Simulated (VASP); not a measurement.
**Ni: single point with PBEsol**

Ni:

```xyz
1
Lattice="0.0000 1.7619 1.7619 1.7619 0.0000 1.7619 1.7619 1.7619 0.0000" Properties=species:S:1:pos:R:3 pbc="T T T"
Ni    0.0000    0.0000    0.0000
```

```
Program             : VASP 6.6.1
Task                : single point
Functional          : PBEsol
Potentials or basis : VASP PAW PBE potentials, release 64 (Ni)
Cutoff              : 600 eV
k mesh              : 16 × 16 × 16
Occupations         : gaussian, width 0.05 eV
Spin                : collinear spin, ferromagnetic start
Starting moments    : [0.64] μB
```

| Quantity | Value |
| --- | --- |
| Pressure | -10.9 GPa |
| Net moment | 0.60 μB per cell |
| Site moments | Ni +0.61 μB |
| Valence electrons inside the program's atomic spheres | Ni 9.30 |

Levels at points of the mesh, in eV from the Fermi level:
Spin up:
| k point | band 1 | band 2 | band 3 | band 4 | band 5 | band 6 | band 7 | band 8 | band 9 | band 10 |
| --- | --- | --- | --- | --- | --- | --- | --- | --- | --- | --- |
| (0.00, 0.00, 0.00) | -9.03 | -2.41 | -2.41 | -2.41 | -1.24 | -1.24 | 23.64 | 27.44 | 27.44 | 27.44 |
| (0.50, 0.00, 0.00) | -4.82 | -2.39 | -2.39 | -0.58 | -0.58 | -0.34 | 5.60 | 22.14 | 24.51 | 24.51 |
| (0.50, 0.50, 0.00) | -4.63 | -4.16 | -0.53 | -0.45 | -0.45 | 2.38 | 9.14 | 14.71 | 14.71 | 19.62 |
Spin down:
| k point | band 1 | band 2 | band 3 | band 4 | band 5 | band 6 | band 7 | band 8 | band 9 | band 10 |
| --- | --- | --- | --- | --- | --- | --- | --- | --- | --- | --- |
| (0.00, 0.00, 0.00) | -9.04 | -1.71 | -1.71 | -1.71 | -0.66 | -0.66 | 23.53 | 27.44 | 27.44 | 27.44 |
| (0.50, 0.00, 0.00) | -4.42 | -1.80 | -1.80 | -0.38 | 0.13 | 0.13 | 6.00 | 22.03 | 24.59 | 24.59 |
| (0.50, 0.50, 0.00) | -4.28 | -3.59 | 0.07 | 0.35 | 0.35 | 2.37 | 9.39 | 14.73 | 14.73 | 19.80 |

Wall time 44 s on 1 thread of Intel Xeon 8481C, on a shared host, peak memory 0.17 GiB.

Caveat: the cell stands under tension; the PAW data sets were made with another functional, which shifts forces and pressure a little.
